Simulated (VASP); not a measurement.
# Mo2SeS3 (an interface model) in VASP: single point with PBEsol+D3(BJ)

Aim: the single point of Mo2SeS3 (an interface model) with PBEsol+D3(BJ).

Everything below comes from runs of VASP 6.6.1. Logs are shortened: lines on timing, memory, paths and dates and some standing lists are left out, and cuts for length are marked.

**1. The cell of the first run**

The cell holds layers of an interface, 6 atoms: a = 3.146 Å, b = 3.146 Å, c = 24.520 Å, α = 90.00°, β = 90.00°, γ = 120.00°.

**2. Single point, PBEsol+D3(BJ)**

Contents of INCAR:

```
  PREC = Accurate
  ENCUT = 400
  EDIFF = 1E-6
  ISMEAR = 0
  SIGMA = 0.04
  LREAL = False
  LASPH = True
  NELM = 120
  ALGO = Normal
  ISIF = 2
  LWAVE = False
  LCHARG = True
  LDIPOL = True
  IDIPOL = 3
  DIPOL = 0.5 0.5 0.499
  GGA = PS
  IVDW = 12
  LELF = True
  LVHAR = True
  LVACPOTAV = True
  NBANDS = 35
  GGA_COMPAT = False
  NELMDL = -8
```

Contents of KPOINTS:

```
Automatic mesh
0
Gamma
  12 12 1
```

Contents of POSCAR:

```
Mo2SeS3
1.0
    3.1462502087      0.0000000000      0.0000000000
   -1.5731251043      2.7247326074      0.0000000000
    0.0000000000      0.0000000000     24.5200000000
S Mo Se
3 2 1
Direct
    0.6666666667      0.3333333333      0.3166077434
    0.6666666667      0.3333333333      0.4431150712
    0.0000000000      0.0000000000      0.5524514137
    0.3333333333      0.6666666667      0.3799964055
    0.3333333333      0.6666666667      0.6150512650
    0.0000000000      0.0000000000      0.6850293246
```

Potentials or basis: VASP PAW PBE potentials, release 64 (S, Mo_sv, Se).

Launch:

```console
cat potpaw_PBE.64/S/POTCAR potpaw_PBE.64/Mo_sv/POTCAR potpaw_PBE.64/Se/POTCAR > POTCAR
mpirun -np 1 vasp_std > vasp.out
```

OUTCAR:

```text
PREC = Accurate
   ENCUT = 400
   EDIFF = 1E-6
   ISMEAR = 0
   LREAL = False
   LASPH = True
   NELM = 120
   ISIF = 2
   GGA = PS
   IVDW = 12
   NELMDL = -8
 IVDW          = 12

 ion  position               nearest neighbor table
   1  0.667  0.333  0.317-   4 2.39   4 2.39   4 2.39
   2  0.667  0.333  0.443-   4 2.39   4 2.39   4 2.39
   3  0.000  0.000  0.552-   5 2.38   5 2.38   5 2.38
   4  0.333  0.667  0.380-   2 2.39   2 2.39   2 2.39   1 2.39   1 2.39   1 2.39
   5  0.333  0.667  0.615-   3 2.38   3 2.38   3 2.38   6 2.50   6 2.50   6 2.50
   6  0.000  0.000  0.685-   5 2.50   5 2.50   5 2.50

  LATTYP: Found a hexagonal cell.
 ALAT       =     3.1462502087
 C/A-ratio  =     7.7934043301

  Lattice vectors:

 A1 = (   3.1462502087,   0.0000000000,   0.0000000000)
 A2 = (  -1.5731251043,   2.7247326074,   0.0000000000)
 A3 = (   0.0000000000,   0.0000000000,  24.5200000000)

Analysis of symmetry for initial positions (statically):
=====================================================================
 Subroutine PRICEL returns:
 Original cell was already a primitive cell.

 Routine SETGRP: Setting up the symmetry group for a
 hexagonal supercell.

 Subroutine GETGRP returns: Found  6 space group operations
 (whereof  6 operations were pure point group operations)
 out of a pool of 24 trial point group operations.

The static configuration has the point symmetry C_3v.

Analysis of symmetry for dynamics (positions and initial velocities):
=====================================================================
 Subroutine PRICEL returns:
 Original cell was already a primitive cell.

 Routine SETGRP: Setting up the symmetry group for a
 hexagonal supercell.

 Subroutine GETGRP returns: Found  6 space group operations
 (whereof  6 operations were pure point group operations)
 out of a pool of 24 trial point group operations.

The dynamic configuration has the point symmetry C_3v.

 Subroutine INISYM returns: Found  6 space group operations
 (whereof  6 operations are pure point group operations),
 and found     1 'primitive' translations

----------------------------------------------------------------------------------------

                                     Primitive cell

  volume of cell :     210.2024

  direct lattice vectors                    reciprocal lattice vectors
     3.146250209  0.000000000  0.000000000     0.317838676  0.183504245  0.000000000
    -1.573125104  2.724732607  0.000000000     0.000000000  0.367008490  0.000000000
     0.000000000  0.000000000 24.520000000     0.000000000  0.000000000  0.040783034

  length of vectors
     3.146250209  3.146250209 24.520000000     0.367008490  0.367008490  0.040783034

  position of ions in fractional coordinates (direct lattice)
     0.666666667  0.333333333  0.316607743
     0.666666667  0.333333333  0.443115071
     0.000000000  0.000000000  0.552451414
     0.333333333  0.666666667  0.379996406
     0.333333333  0.666666667  0.615051265
     0.000000000  0.000000000  0.685029325

  ion indices of the primitive-cell ions
   primitive index   ion index
                 1           1
                 2           2
                 3           3
                 4           4
                 5           5
                 6           6

----------------------------------------------------------------------------------------

 KPOINTS: Automatic mesh

Automatic generation of k-mesh.
 Grid dimensions read from file:
 generate k-points for:   12   12    1

 Generating k-lattice:

  Cartesian coordinates                     Fractional coordinates (reciprocal lattice)
     0.026486556  0.015292020  0.000000000     0.083333333  0.000000000  0.000000000
     0.000000000  0.030584041  0.000000000     0.000000000  0.083333333  0.000000000
     0.000000000  0.000000000  0.040783034     0.000000000  0.000000000  1.000000000

  Length of vectors
     0.030584041  0.030584041  0.040783034

  Shift w.r.t. Gamma in fractional coordinates (k-lattice)
     0.000000000  0.000000000  0.000000000

 Subroutine IBZKPT returns following result:
 ===========================================

 Found     19 irreducible k-points:

 Following reciprocal coordinates:
            Coordinates               Weight
  0.000000  0.000000  0.000000      1.000000
  0.083333 -0.000000  0.000000      6.000000
  0.166667  0.000000  0.000000      6.000000
  0.250000 -0.000000  0.000000      6.000000
  0.333333  0.000000  0.000000      6.000000
  0.416667  0.000000  0.000000      6.000000
[... 11 lines left out ...]
  0.333333  0.250000  0.000000     12.000000
  0.333333  0.333333  0.000000      2.000000
   k-points           NKPTS =     19   k-points in BZ     NKDIM =     19   number of bands    NBANDS=     35
   number of dos      NEDOS =    301   number of ions     NIONS =      6
   total plane-waves  NPLWV =  92160
   dimension x,y,z NGX =    24 NGY =   24 NGZ =  160
   dimension x,y,z NGXF=    48 NGYF=   48 NGZF=  320
   ions per type =               3   2   1
   NGX,Y,Z   is equivalent  to a cutoff of  12.68, 12.68, 10.85 a.u.
   NGXF,Y,Z  is equivalent  to a cutoff of  25.36, 25.36, 21.70 a.u.
 SYSTEM =  unknown system
   PREC   = accura    normal or accurate (medium, high low for compatibility)
   ISTART =      0    job   : 0-new  1-cont  2-samecut
   ICHARG =      2    charge: 1-file 2-atom 10-const
   ISPIN  =      1    spin polarized calculation?
   LNONCOLLINEAR =      F non collinear calculations
   LSORBIT =      F    spin-orbit coupling
   LASPH  =      T    aspherical Exc in radial PAW
   ENCUT  =  400.0 eV  29.40 Ry    5.42 a.u.   5.13  5.13 39.99*2*pi/ulx,y,z
   NELM   =    120;   NELMIN=  2; NELMDL= -8     # of ELM steps
   EDIFF  = 0.1E-05   stopping-criterion for ELM
   LREAL  =      F    real-space projection
   EDIFFG = 0.1E-04   stopping-criterion for IOM
   NSW    =      0    number of steps for IOM
   IBRION =     -1    ionic relax: 0-MD 1-quasi-New 2-CG
   NFREE  =      0    steps in history (QN), initial steepest desc. (CG)
   ISIF   =      2    stress and relaxation
   ISYM   =      2    0-nonsym 1-usesym 2-fastsym
   POTIM  = 0.5000    time-step for ionic-motion
   TEBEG  =    0.0;   TEEND  =   0.0 temperature during run
   PSTRESS=    0.0 pullay stress
   NELECT =      52.0000    total number of electrons
   NUPDOWN=      -1.0000    fix difference up-down
   EMIN   =  10.00;   EMAX   =-10.00  energy-range for DOS
   EFERMI =   0.00;   METHOD = LEGACY
   ISMEAR =     0;   SIGMA  =   0.04  broadening in eV -4-tet -1-fermi 0-gaus
   EFERMI_NEDOS =   21; number of points for ismear=-14 and -15
   IALGO  =     38    algorithm
   IMIX   =      4    mixing-type and parameters
     AMIX     =   0.40;   BMIX     =  1.00
     AMIX_MAG =   1.60;   BMIX_MAG =  1.00
  volume/ion in A,a.u.               =      35.03       236.42
  Fermi-wavevector in a.u.,A,eV,Ry     =   1.027693  1.942058 14.369833  1.056153
  Thomas-Fermi vector in A             =   2.161651
   LORBIT       =      0    0 simple, 1 ext, 2 COOP (PROOUT), +10 PAW based schemes
   GGA     = PS    functional components
   LHFCALC =     F    Hartree Fock is set to
   AEXX    =    0.0000 exact exchange contribution
   IVDW    =    12    specifies the selected vdW correction
   LEPSILON=     F    determine dielectric tensor
   LRPA    =     F    only Hartree local field effects (RPA)
 non-spin polarized calculation
 Gauss-broadening in eV      SIGMA  =   0.04
  energy-cutoff  :      400.00
  volume of cell :      210.20
 maximum number of plane-waves:      3847
 NGX is ok and might be reduce to    24
   NGX = 11   NGY = 11   NGZ = 79

 dipolmoment           0.000000      0.000000      0.000031 electrons x Angstroem

 number of electron      51.9999999 magnetization

 dipolmoment           0.000000      0.000000     -0.033429 electrons x Angstroem

 Free energy of the ion-electron system (eV)
  ---------------------------------------------------
  ext. energy  EPLUGINS =         0.00000000
  ---------------------------------------------------
  free energy    TOTEN  =       -45.83196103 eV

  energy without entropy =      -45.83196103  energy(sigma->0) =      -45.83196103

 E-fermi :   1.9994     XC(G=0):  -5.9887

 val. band max:        1.6244290298   @ k =   0.0000   0.0000   0.0000
 cond. band min:       2.3994892254   @ k =   0.1667   0.1667   0.0000
 fundamental gap:      0.7750601956
 Fermi energy:         1.9993757469

 k-point     1 :       0.0000    0.0000    0.0000
  band No.  band energies     occupation
      1     -59.9167      2.00000
      2     -59.8319      2.00000
      3     -34.1336      2.00000
      4     -34.0971      2.00000
      5     -33.8744      2.00000
      6     -33.8744      2.00000
[... 27 lines left out ...]
     34       4.2450      0.00000
     35       5.6118      0.00000

 k-point     2 :       0.0833   -0.0000    0.0000
  band No.  band energies     occupation
      1     -59.9137      2.00000
      2     -59.8289      2.00000
      3     -34.1278      2.00000
      4     -34.0912      2.00000
      5     -33.9038      2.00000
      6     -33.8810      2.00000
[... 27 lines left out ...]
     34       4.1943      0.00000
     35       5.7855      0.00000

 k-point     3 :       0.1667    0.0000    0.0000
  band No.  band energies     occupation
      1     -59.9056      2.00000
      2     -59.8208      2.00000
      3     -34.1118      2.00000
      4     -34.0748      2.00000
      5     -33.9839      2.00000
      6     -33.8991      2.00000
[... 27 lines left out ...]
     34       4.5107      0.00000
     35       6.2125      0.00000

 k-point     4 :       0.2500   -0.0000    0.0000
  band No.  band energies     occupation
      1     -59.8944      2.00000
      2     -59.8096      2.00000
      3     -34.0918      2.00000
      4     -34.0899      2.00000
      5     -34.0525      2.00000
      6     -33.9952      2.00000
[... 27 lines left out ...]
     34       4.9144      0.00000
     35       6.8504      0.00000

 k-point     5 :       0.3333    0.0000    0.0000
  band No.  band energies     occupation
      1     -59.8832      2.00000
      2     -59.7985      2.00000
      3     -34.1979      2.00000
      4     -34.1006      2.00000
      5     -34.0679      2.00000
      6     -34.0299      2.00000
[... 448 lines left out ...]
 k-point    17 :       0.2500    0.2500    0.0000
  band No.  band energies     occupation
      1     -59.8720      2.00000
      2     -59.7873      2.00000
      3     -34.2237      2.00000
      4     -34.1260      2.00000
      5     -34.0547      2.00000
      6     -34.0459      2.00000
[... 27 lines left out ...]
     34       5.5916      0.00000
     35       8.0250      0.00000

 k-point    18 :       0.3333    0.2500    0.0000
  band No.  band energies     occupation
      1     -59.8679      2.00000
      2     -59.7832      2.00000
      3     -34.2290      2.00000
      4     -34.1310      2.00000
      5     -34.0973      2.00000
      6     -34.0379      2.00000
[... 27 lines left out ...]
     34       5.7505      0.00000
     35       7.3409      0.00000

 k-point    19 :       0.3333    0.3333    0.0000
  band No.  band energies     occupation
      1     -59.8664      2.00000
      2     -59.7816      2.00000
      3     -34.1973      2.00000
      4     -34.1469      2.00000
      5     -34.0986      2.00000
      6     -34.0513      2.00000
[... 27 lines left out ...]
     34       5.9074      0.00000
     35       7.3635      0.00000

------------------------ aborting loop because EDIFF is reached ----------------------------------------

 Edisp (eV)   -2.01242

 E8    (eV) :    -1.3050

  FORCE on cell =-STRESS in cart. coord.  units (eV):
  Direction    XX          YY          ZZ          XY          YZ          ZX
  --------------------------------------------------------------------------------------
  -------------------------------------------------------------------------------------
  Total       0.00164     0.00164    -0.11274     0.00000     0.00000     0.00000
  in kB       0.01251     0.01251    -0.85931     0.00000     0.00000     0.00000
  external pressure =       -0.28 kB  Pullay stress =        0.00 kB

 VOLUME and BASIS-vectors are now :
 -----------------------------------------------------------------------------
  energy-cutoff  :      400.00
  volume of cell :      210.20
      direct lattice vectors                 reciprocal lattice vectors
     3.146250209  0.000000000  0.000000000     0.317838676  0.183504245  0.000000000
    -1.573125104  2.724732607  0.000000000     0.000000000  0.367008490  0.000000000
     0.000000000  0.000000000 24.520000000     0.000000000  0.000000000  0.040783034

 POSITION                                       TOTAL-FORCE (eV/Angst)
 -----------------------------------------------------------------------------------
      1.57313      0.90824      7.76322         0.000000     -0.000000     -0.001600
      1.57313      0.90824     10.86518         0.000000     -0.000000     -0.002514
      0.00000      0.00000     13.54611         0.000000     -0.000000     -0.001302
     -0.00000      1.81649      9.31751         0.000000      0.000000     -0.003196
     -0.00000      1.81649     15.08106        -0.000000      0.000000     -0.044371
      0.00000      0.00000     16.79692         0.000000     -0.000000      0.052983
 -----------------------------------------------------------------------------------
    total drift:                                0.000000     -0.000000      0.000182

  FREE ENERGIE OF THE ION-ELECTRON SYSTEM (eV)
  ---------------------------------------------------
  free  energy   TOTEN  =       -47.8443824327 eV

  energy  without entropy=      -47.8443824327  energy(sigma->0) =      -47.84438243

 vacuum level on the upper side and lower side of the slab         6.028         6.733
```

Wall time 4 min (1 thread of Intel Xeon 8481C, shared host); peak memory 0.33 GiB.

Results:

```
Free energy                : -47.8444 eV
Largest force              : 0.053 eV/Å
Band gap on the k mesh     : 0.78 eV (least direct gap 1.76 eV)
Dispersion energy per atom : -0.335 eV
```

Forces on the atoms (eV/Å):
```
S    0.000  0.000 -0.002
S    0.000  0.000 -0.003
S    0.000  0.000 -0.001
Mo   0.000  0.000 -0.003
Mo   0.000  0.000 -0.044
Se   0.000  0.000  0.053
```

Caveat: the PAW data sets were made with another functional, which shifts forces and pressure a little.
